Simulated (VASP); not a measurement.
**K: single point with PBEsol**

Crystal: K.

```
K
1.0
     4.78428    0.00000    0.00000
    -2.39214    4.14330    0.00000
     0.00000    0.00000   15.75136
K
4
Direct
  0.00000 0.00000 0.00000
  0.33333 0.66667 0.75000
  0.00000 0.00000 0.50000
  0.66667 0.33333 0.25000
```

This isn't the form of K at room conditions, which is bcc.

| Quantity | Value |
| --- | --- |
| Program | VASP 6.6.1 |
| Task | single point |
| Functional | PBEsol |
| Potentials or basis | VASP PAW PBE potentials, release 64 (K_sv) |
| Cutoff | 500 eV |
| k mesh | 6 × 6 × 2 |
| Occupations | fermi-dirac, width 0.1 eV |
| Spin | no spin polarisation |

| Property | Result |
| --- | --- |
| Pressure | -0.3 GPa |
| Band gap on the k mesh | zero (bands 18 and 19 overlap by 2.30 eV) |

Stress tensor (GPa, compression positive):
```
-0.24  0.00  0.00
 0.00 -0.24  0.00
 0.00  0.00 -0.38
```

Levels at points of the mesh, in eV from the Fermi level:
| k point | band 15 | band 16 | band 17 | band 18 | band 19 | band 20 | band 21 | band 22 |
| --- | --- | --- | --- | --- | --- | --- | --- | --- |
| (0.00, 0.00, 0.00) | -15.54 | -15.54 | -2.07 | -1.40 | -1.40 | 0.30 | 0.51 | 2.66 |
| (0.50, 0.00, 0.00) | -15.55 | -15.55 | 0.16 | 0.23 | 0.64 | 0.64 | 0.80 | 0.83 |
| (0.00, 0.00, 0.50) | -15.54 | -15.54 | -1.90 | -1.90 | -0.61 | -0.61 | 1.54 | 1.54 |
| (0.50, 0.00, 0.50) | -15.55 | -15.55 | 0.28 | 0.28 | 0.38 | 0.38 | 1.22 | 1.22 |

Run time: 110 s on 1 thread of Intel Xeon 8481C (shared host), peak memory 0.41 GiB.

Caveat: the PAW data sets were made with another functional, which shifts forces and pressure a little.
